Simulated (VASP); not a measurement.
# PbSeS in VASP: further runs

PbSeS is run at these levels: PBE, r2SCAN; tasks: single point.

Program: VASP 6.6.1. These are calculated values, not measurements. Logs are shortened: lines on timing, memory, paths and dates and some standing lists are left out, and cuts for length are marked.

### Step 1. The cell of the first run

The cell holds a slab with vacuum, 3 atoms: a = 3.894 Å, b = 3.894 Å, c = 30.132 Å, α = 90.00°, β = 90.00°, γ = 120.00°.

### Step 2. Single point, PBE

The input, INCAR:

```
PREC     = Accurate       # precision mode
ENCUT    = 520            # plane-wave cutoff, eV
EDIFF    = 1E-6           # SCF threshold, eV
ISMEAR   = 0              # smearing method
SIGMA    = 0.01           # smearing width, eV
LREAL    = F              # projectors in reciprocal space
LASPH    = T              # aspherical terms in the spheres
NELM     = 80             # most SCF steps
ALGO     = Normal         # electronic algorithm
ISIF     = 2              # what is computed and relaxed
LWAVE    = F              # write WAVECAR
LCHARG   = F              # write CHGCAR
LDIPOL   = T            
IDIPOL   = 3            
DIPOL    = 0.5 0.5 0.299
GGA      = PE             # functional
NBANDS   = 20             # bands
```

The input, KPOINTS:

```
regular mesh
0
Gamma
  12 12 1
```

The input, POSCAR:

```
PbSeS
1.0
    3.8939893294      0.0000000000      0.0000000000
   -1.9469946647      3.3722936813      0.0000000000
    0.0000000000      0.0000000000     30.1315814032
Pb S Se
1 1 1
Direct
    0.0000000000      0.0000000000      0.3004201346
    0.3333333333      0.6666666667      0.3505144893
    0.6666666667      0.3333333333      0.2451351721
```

Potentials or basis: VASP PAW PBE potentials, release 64 (Pb_d, S, Se).

On the command line:

```
$ cat potpaw_PBE.64/Pb_d/POTCAR potpaw_PBE.64/S/POTCAR potpaw_PBE.64/Se/POTCAR > POTCAR
$ mpirun -np 1 vasp_std > vasp.out
```

OUTCAR:

```text
PREC = Accurate
   ENCUT = 520
   EDIFF = 1E-6
   ISMEAR = 0
   LREAL = F
   LASPH = T
   NELM = 80
   ISIF = 2
   GGA = PE

 ion  position               nearest neighbor table
   1  0.000  0.000  0.300-   2 2.71   2 2.71   2 2.71   3 2.80   3 2.80   3 2.80
   2  0.333  0.667  0.351-   1 2.71   1 2.71   1 2.71
   3  0.667  0.333  0.245-   1 2.80   1 2.80   1 2.80

  LATTYP: Found a hexagonal cell.
 ALAT       =     3.8939893294
 C/A-ratio  =     7.7379722578

  Lattice vectors:

 A1 = (   3.8939893294,   0.0000000000,   0.0000000000)
 A2 = (  -1.9469946647,   3.3722936813,   0.0000000000)
 A3 = (   0.0000000000,   0.0000000000,  30.1315814032)

Analysis of symmetry for initial positions (statically):
=====================================================================
 Subroutine PRICEL returns:
 Original cell was already a primitive cell.

 Routine SETGRP: Setting up the symmetry group for a
 hexagonal supercell.

 Subroutine GETGRP returns: Found  6 space group operations
 (whereof  6 operations were pure point group operations)
 out of a pool of 24 trial point group operations.

The static configuration has the point symmetry C_3v.

Analysis of symmetry for dynamics (positions and initial velocities):
=====================================================================
 Subroutine PRICEL returns:
 Original cell was already a primitive cell.

 Routine SETGRP: Setting up the symmetry group for a
 hexagonal supercell.

 Subroutine GETGRP returns: Found  6 space group operations
 (whereof  6 operations were pure point group operations)
 out of a pool of 24 trial point group operations.

The dynamic configuration has the point symmetry C_3v.

 Subroutine INISYM returns: Found  6 space group operations
 (whereof  6 operations are pure point group operations),
 and found     1 'primitive' translations

----------------------------------------------------------------------------------------

                                     Primitive cell

  volume of cell :     395.6782

  direct lattice vectors                    reciprocal lattice vectors
     3.893989329  0.000000000  0.000000000     0.256806045  0.148267039  0.000000000
    -1.946994665  3.372293681  0.000000000     0.000000000  0.296534079  0.000000000
     0.000000000  0.000000000 30.131581403     0.000000000  0.000000000  0.033187770

  length of vectors
     3.893989329  3.893989329 30.131581403     0.296534079  0.296534079  0.033187770

  position of ions in fractional coordinates (direct lattice)
     0.000000000  0.000000000  0.300420135
     0.333333333  0.666666667  0.350514489
     0.666666667  0.333333333  0.245135172

  ion indices of the primitive-cell ions
   primitive index   ion index
                 1           1
                 2           2
                 3           3

----------------------------------------------------------------------------------------

 KPOINTS: regular mesh

Automatic generation of k-mesh.
 Grid dimensions read from file:
 generate k-points for:   12   12    1

 Generating k-lattice:

  Cartesian coordinates                     Fractional coordinates (reciprocal lattice)
     0.021400504  0.012355587  0.000000000     0.083333333  0.000000000  0.000000000
     0.000000000  0.024711173  0.000000000     0.000000000  0.083333333  0.000000000
     0.000000000  0.000000000  0.033187770     0.000000000  0.000000000  1.000000000

  Length of vectors
     0.024711173  0.024711173  0.033187770

  Shift w.r.t. Gamma in fractional coordinates (k-lattice)
     0.000000000  0.000000000  0.000000000

 Subroutine IBZKPT returns following result:
 ===========================================

 Found     19 irreducible k-points:

 Following reciprocal coordinates:
            Coordinates               Weight
  0.000000  0.000000  0.000000      1.000000
  0.083333 -0.000000  0.000000      6.000000
  0.166667 -0.000000  0.000000      6.000000
  0.250000 -0.000000  0.000000      6.000000
  0.333333  0.000000  0.000000      6.000000
  0.416667  0.000000  0.000000      6.000000
[... 11 lines left out ...]
  0.333333  0.250000  0.000000     12.000000
  0.333333  0.333333  0.000000      2.000000
   k-points           NKPTS =     19   k-points in BZ     NKDIM =     19   number of bands    NBANDS=     20
   number of dos      NEDOS =    301   number of ions     NIONS =      3
   total plane-waves  NPLWV = 201600
   dimension x,y,z NGX =    30 NGY =   30 NGZ =  224
   dimension x,y,z NGXF=    60 NGYF=   60 NGZF=  448
   ions per type =               1   1   1
   NGX,Y,Z   is equivalent  to a cutoff of  12.81, 12.81, 12.36 a.u.
   NGXF,Y,Z  is equivalent  to a cutoff of  25.62, 25.62, 24.72 a.u.
 SYSTEM =  unknown system
   PREC   = accura    normal or accurate (medium, high low for compatibility)
   ISTART =      0    job   : 0-new  1-cont  2-samecut
   ICHARG =      2    charge: 1-file 2-atom 10-const
   ISPIN  =      1    spin polarized calculation?
   LNONCOLLINEAR =      F non collinear calculations
   LSORBIT =      F    spin-orbit coupling
   LASPH  =      T    aspherical Exc in radial PAW
   ENCUT  =  520.0 eV  38.22 Ry    6.18 a.u.   7.24  7.24 56.02*2*pi/ulx,y,z
   NELM   =     80;   NELMIN=  2; NELMDL= -5     # of ELM steps
   EDIFF  = 0.1E-05   stopping-criterion for ELM
   LREAL  =      F    real-space projection
   EDIFFG = 0.1E-04   stopping-criterion for IOM
   NSW    =      0    number of steps for IOM
   IBRION =     -1    ionic relax: 0-MD 1-quasi-New 2-CG
   NFREE  =      0    steps in history (QN), initial steepest desc. (CG)
   ISIF   =      2    stress and relaxation
   ISYM   =      2    0-nonsym 1-usesym 2-fastsym
   POTIM  = 0.5000    time-step for ionic-motion
   TEBEG  =    0.0;   TEEND  =   0.0 temperature during run
   PSTRESS=    0.0 pullay stress
   NELECT =      26.0000    total number of electrons
   NUPDOWN=      -1.0000    fix difference up-down
   EMIN   =  10.00;   EMAX   =-10.00  energy-range for DOS
   EFERMI =   0.00;   METHOD = LEGACY
   ISMEAR =     0;   SIGMA  =   0.01  broadening in eV -4-tet -1-fermi 0-gaus
   EFERMI_NEDOS =   21; number of points for ismear=-14 and -15
   IALGO  =     38    algorithm
   IMIX   =      4    mixing-type and parameters
     AMIX     =   0.40;   BMIX     =  1.00
     AMIX_MAG =   1.60;   BMIX_MAG =  1.00
  volume/ion in A,a.u.               =     131.89       890.06
  Fermi-wavevector in a.u.,A,eV,Ry     =   0.660620  1.248391  5.937844  0.436419
  Thomas-Fermi vector in A             =   1.733125
   LORBIT       =      0    0 simple, 1 ext, 2 COOP (PROOUT), +10 PAW based schemes
   GGA     = PE    functional components
   LHFCALC =     F    Hartree Fock is set to
   AEXX    =    0.0000 exact exchange contribution
   IVDW    =     0    specifies the selected vdW correction
   LEPSILON=     F    determine dielectric tensor
   LRPA    =     F    only Hartree local field effects (RPA)
 non-spin polarized calculation
 Gauss-broadening in eV      SIGMA  =   0.01
  energy-cutoff  :      520.00
  volume of cell :      395.68
 maximum number of plane-waves:     10715
 NGX is ok and might be reduce to    30
   NGX = 15   NGY = 15   NGZ =113

 dipolmoment           0.000000      0.000000     -0.006937 electrons x Angstroem

 number of electron      25.9999996 magnetization

 dipolmoment           0.000000      0.000000      0.025579 electrons x Angstroem

 Free energy of the ion-electron system (eV)
  ---------------------------------------------------
  ext. energy  EPLUGINS =         0.00000000
  ---------------------------------------------------
  free energy    TOTEN  =       -11.08645655 eV

  energy without entropy =      -11.08645655  energy(sigma->0) =      -11.08645655

 E-fermi :  -4.1539     XC(G=0):  -2.2483

 val. band max:       -4.2256550052   @ k =   0.0000   0.0000   0.0000
 cond. band min:      -3.9378426887   @ k =   0.5000  -0.0000   0.0000
 fundamental gap:      0.2878123165
 Fermi energy:        -4.1539394317

 k-point     1 :       0.0000    0.0000    0.0000
  band No.  band energies     occupation
      1     -20.6591      2.00000
      2     -20.6591      2.00000
      3     -20.6043      2.00000
      4     -20.5583      2.00000
      5     -20.5583      2.00000
      6     -17.6063      2.00000
[... 12 lines left out ...]
     19       1.7620      0.00000
     20       1.9947      0.00000

 k-point     2 :       0.0833   -0.0000    0.0000
  band No.  band energies     occupation
      1     -20.6704      2.00000
      2     -20.6530      2.00000
      3     -20.5991      2.00000
      4     -20.5641      2.00000
      5     -20.5582      2.00000
      6     -17.5393      2.00000
[... 12 lines left out ...]
     19       1.8782      0.00000
     20       2.1041      0.00000

 k-point     3 :       0.1667   -0.0000    0.0000
  band No.  band energies     occupation
      1     -20.7046      2.00000
      2     -20.6379      2.00000
      3     -20.5880      2.00000
      4     -20.5731      2.00000
      5     -20.5561      2.00000
      6     -17.3409      2.00000
[... 12 lines left out ...]
     19       2.1604      0.00000
     20       2.4055      0.00000

 k-point     4 :       0.2500   -0.0000    0.0000
  band No.  band energies     occupation
      1     -20.7542      2.00000
      2     -20.6227      2.00000
      3     -20.5957      2.00000
      4     -20.5584      2.00000
      5     -20.5476      2.00000
      6     -17.0236      2.00000
[... 12 lines left out ...]
     19       2.5820      0.00000
     20       2.8524      0.00000

 k-point     5 :       0.3333    0.0000    0.0000
  band No.  band energies     occupation
      1     -20.8041      2.00000
      2     -20.6151      2.00000
      3     -20.6075      2.00000
      4     -20.5382      2.00000
      5     -20.5312      2.00000
      6     -16.6209      2.00000
[... 12 lines left out ...]
     19       2.8073      0.00000
     20       3.2338      0.00000

 k-point     6 :       0.4167    0.0000    0.0000
  band No.  band energies     occupation
      1     -20.8402      2.00000
      2     -20.6157      2.00000
      3     -20.6134      2.00000
      4     -20.5235      2.00000
      5     -20.5151      2.00000
      6     -16.2127      2.00000
[... 12 lines left out ...]
     19       3.5087      0.00000
     20       3.9424      0.00000

 k-point     7 :       0.5000   -0.0000    0.0000
  band No.  band energies     occupation
      1     -20.8532      2.00000
      2     -20.6186      2.00000
      3     -20.6133      2.00000
      4     -20.5182      2.00000
      5     -20.5086      2.00000
      6     -15.9990      2.00000
[... 12 lines left out ...]
     19       4.2971      0.00000
     20       4.4437      0.00000
[... 162 lines left out ...]
 k-point    15 :       0.3333    0.1667    0.0000
  band No.  band energies     occupation
      1     -20.8103      2.00000
      2     -20.6535      2.00000
      3     -20.5979      2.00000
      4     -20.5401      2.00000
      5     -20.5154      2.00000
      6     -16.0579      2.00000
[... 12 lines left out ...]
     19       3.7637      0.00000
     20       4.1617      0.00000

 k-point    16 :       0.4167    0.1667    0.0000
  band No.  band energies     occupation
      1     -20.8183      2.00000
      2     -20.6559      2.00000
      3     -20.5998      2.00000
      4     -20.5265      2.00000
      5     -20.5209      2.00000
      6     -15.8508      2.00000
[... 12 lines left out ...]
     19       4.4010      0.00000
     20       4.5031      0.00000

 k-point    17 :       0.2500    0.2500    0.0000
  band No.  band energies     occupation
      1     -20.7891      2.00000
      2     -20.6741      2.00000
      3     -20.5849      2.00000
      4     -20.5552      2.00000
      5     -20.5156      2.00000
      6     -16.0747      2.00000
[... 12 lines left out ...]
     19       3.5760      0.00000
     20       3.9317      0.00000

 k-point    18 :       0.3333    0.2500    0.0000
  band No.  band energies     occupation
      1     -20.7834      2.00000
      2     -20.6955      2.00000
      3     -20.5804      2.00000
      4     -20.5459      2.00000
      5     -20.5217      2.00000
      6     -15.7643      2.00000
[... 12 lines left out ...]
     19       4.1959      0.00000
     20       4.4619      0.00000

 k-point    19 :       0.3333    0.3333    0.0000
  band No.  band energies     occupation
      1     -20.7464      2.00000
      2     -20.7379      2.00000
      3     -20.5612      2.00000
      4     -20.5591      2.00000
      5     -20.5260      2.00000
      6     -15.6107      2.00000
[... 12 lines left out ...]
     19       4.2969      0.00000
     20       4.4390      0.00000

------------------------ aborting loop because EDIFF is reached ----------------------------------------

 vacuum level on the upper side and lower side of the slab       (xc-potential included)         0.167        -0.179

  FORCE on cell =-STRESS in cart. coord.  units (eV):
  Direction    XX          YY          ZZ          XY          YZ          ZX
  --------------------------------------------------------------------------------------
  -------------------------------------------------------------------------------------
  Total        0.8417423      0.8417423      0.8075373      0.0000000      0.0000000      0.0000000
  in kB        3.4083772      3.4083772      3.2698745      0.0000000      0.0000000      0.0000000
  external PRESSURE =       3.3622096 kB  Pullay stress =       0.0000000 kB

 VOLUME and BASIS-vectors are now :
 -----------------------------------------------------------------------------
  energy-cutoff  :      520.00
  volume of cell :      395.68
      direct lattice vectors                 reciprocal lattice vectors
     3.893989329  0.000000000  0.000000000     0.256806045  0.148267039  0.000000000
    -1.946994665  3.372293681  0.000000000     0.000000000  0.296534079  0.000000000
     0.000000000  0.000000000 30.131581403     0.000000000  0.000000000  0.033187770

 POSITION                                       TOTAL-FORCE (eV/Angst)
 -----------------------------------------------------------------------------------
      0.00000      0.00000      9.05213         0.000000      0.000000      0.054783
     -0.00000      2.24820     10.56156        -0.000000      0.000000      0.232801
      1.94699      1.12410      7.38631         0.000000     -0.000000     -0.287584
 -----------------------------------------------------------------------------------
    total drift:                               -0.000000     -0.000000     -0.000206

  FREE ENERGIE OF THE ION-ELECTRON SYSTEM (eV)
  ---------------------------------------------------
  free  energy   TOTEN  =       -11.0864565508 eV

  energy  without entropy=      -11.0864565508  energy(sigma->0) =      -11.08645655

 vacuum level on the upper side and lower side of the slab         2.163         1.812
```

Run time: 8.4 min. Hardware: 1 thread of Intel Xeon Platinum 8259CL at 2.50GHz (Skylake/Cascade Lake), shared host; peak memory 0.57 GiB.

What came out:

```yaml
Free_energy: -11.0865 eV
Largest_force: 0.288 eV/Å
Band_gap_on_the_k_mesh: 0.29 eV, indirect (least direct gap 0.61 eV)
```

Forces on the atoms (eV/Å):
```
Pb   0.000  0.000  0.055
S    0.000  0.000  0.233
Se   0.000  0.000 -0.288
```

Caveat: spin-orbit coupling is left out, which moves the levels of the heavy elements.

[end of part 1 of 2]
